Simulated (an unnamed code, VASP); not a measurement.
# Two plane-wave programs on LuAlN2

POSCAR

```
LuAlN2
1.0
    3.1709141824      0.0000000000      0.0000000000
    0.0000000000      3.1709141824      0.0000000000
    0.0000000000      0.0000000000      4.4782944456
Al N Lu
1 2 1
Direct
    0.0000000000      0.0000000000      0.0000000000
    0.0000000000      0.0000000000      0.5000000000
    0.5000000000      0.5000000000      0.0000000000
    0.5000000000      0.5000000000      0.5000000000
```

File INCAR.step1:

```
PREC = Accurate
ENCUT = 520
ISMEAR = 0
SIGMA = 0.01
LREAL = F
LASPH = T
NELM = 80
NBANDS = 27
GGA = PE
ALGO = Normal
EDIFF = 1E-4
LWAVE = T
LCHARG = F
```

INCAR.step2

```
PREC = Accurate
ENCUT = 520
EDIFF = 1E-6
ISMEAR = 0
SIGMA = 0.01
LREAL = F
LASPH = T
NELM = 80
ALGO = Normal
ISIF = 2
LWAVE = F
LCHARG = T
METAGGA = R2SCAN
LMIXTAU = T
LELF = T
LVHAR = T
NBANDS = 27
ISTART = 1
```

The input KPOINTS:

```
regular mesh
0
Gamma
  8 8 6
```

Input for the unnamed code:

```yaml
crystal:
  lattice:
    - [3.1709141824, 0.0, 0.0]
    - [0.0, 3.1709141824, 0.0]
    - [0.0, 0.0, 4.4782944456]
  atoms:
    - { symbol: Al, position: [0.0, 0.0, 0.0] }
    - { symbol: "N", position: [0.0, 0.0, 0.5] }
    - { symbol: Lu, position: [0.5, 0.5, 0.5] }
    - { symbol: "N", position: [0.5, 0.5, 0.0] }
kpoints:
  mp_grid: { grid: [8, 8, 6] }
  band_path:
    path:
      - [0.0, 0.0, 0.0]
      - [0.0, 0.5, 0.0]
      - [0.5, 0.5, 0.0]
      - [0.0, 0.0, 0.5]
      - [0.0, 0.5, 0.5]
      - [0.5, 0.5, 0.5]
      - [0.0, 0.0, -0.005208]
    npoints: 1
hamiltonian:
  xc: r2scan
scf:
  occupations: { method: fixed }
  n_extra_bands: 5
output:
  forces: true
  stress: true
  eigenvalues: true
```

Alike in both runs: task single point; functional r2SCAN; k mesh 8 × 8 × 6; no spin polarisation.

|  | VASP | unnamed code |
| --- | --- | --- |
| version | VASP 6.6.1 | unnamed code |
| potentials or method | VASP PAW PBE potentials, release 64 (Al, N, Lu) | plane waves, PAW |
| plane-wave cutoff (eV) | 520 | 500 |
| occupations | gaussian, width 0.01 eV | fixed |
| valence electrons in the cell | 38 | 38 |

```tsv
	VASP	unnamed code	unnamed code less VASP
gap on the k mesh at the Fermi level (eV)	0.98	0.95	-0.024
pressure (GPa)	1.3	0.0	-1.26
```

VASP's potentials were made for PBE, not for r2SCAN.

Neither program's run includes spin-orbit coupling.

How long it took:

- unnamed code: 6.7 s of wall time on 2 threads of an Arm Neoverse V1, started by `dft run input.yaml --threads 2 --pin off --max-ram 2764MiB --backend cpu --events-out ev --progress --plain --runs-dir out`.

Each run was timed once on a shared host, so it is rough. A run may also have computed things that aren't shown. The unnamed code was a development build. These times show the scale of the cost.
